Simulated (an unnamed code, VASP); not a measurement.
## Si: VASP beside the unnamed code

```
Si
1.0
    -3.15266    3.15266    3.41654
     3.15266   -3.15266    3.41654
     3.15266    3.15266   -3.41654
Si
8
Direct
  0.20285 0.20285 0.20285
  0.50000 0.00000 0.29715
  0.29715 0.50000 0.00000
  0.00000 0.29715 0.50000
  0.79715 0.79715 0.79715
  0.50000 0.00000 0.70285
  0.70285 0.50000 0.00000
  0.00000 0.70285 0.50000
```

Alike in both runs: task single point; functional PBE; k mesh 10 × 10 × 10; occupations gaussian, width 0.15 eV; no spin polarisation.

|  | VASP | unnamed code |
| --- | --- | --- |
| version | VASP 6.6.1 | unnamed code |
| potentials or method | VASP PAW PBE potentials, release 64 (Si) | scalar-relativistic, plane waves, PAW |
| plane-wave cutoff (eV) | 520 | 420 |
| valence electrons in the cell | 32 | 32 |

VASP gave:

- gap on the k mesh at the Fermi level (eV): none
- pressure (GPa): 9.6
- traceless stress, the component that is largest in VASP (GPa): -9.13
- rms of the force components (eV/Å): 0.464

Question: Estimate the unnamed code's values.

Answer: gap on the k mesh at the Fermi level (eV): none; pressure (GPa): 9.7; traceless stress, the component that is largest in VASP (GPa): -9.12; rms of the force components (eV/Å): 0.466.

Atom by atom the forces differ by 0.002 eV/Å (rms over components). A gap of «none» marks a metal or a gap that the smearing closes.

How long it took:

- unnamed code: 8 s of wall time on 4 threads of an Intel Xeon Platinum 8488C (Sapphire Rapids), started by `dft run input.yaml --threads 4 --pin off --max-ram 8192MiB --backend cpu --events-out ev --progress --plain --runs-dir out`.

Each time is that of a single run on a host shared with other jobs, which can slow it. A run may also have computed things that aren't shown. The unnamed code was a development build.
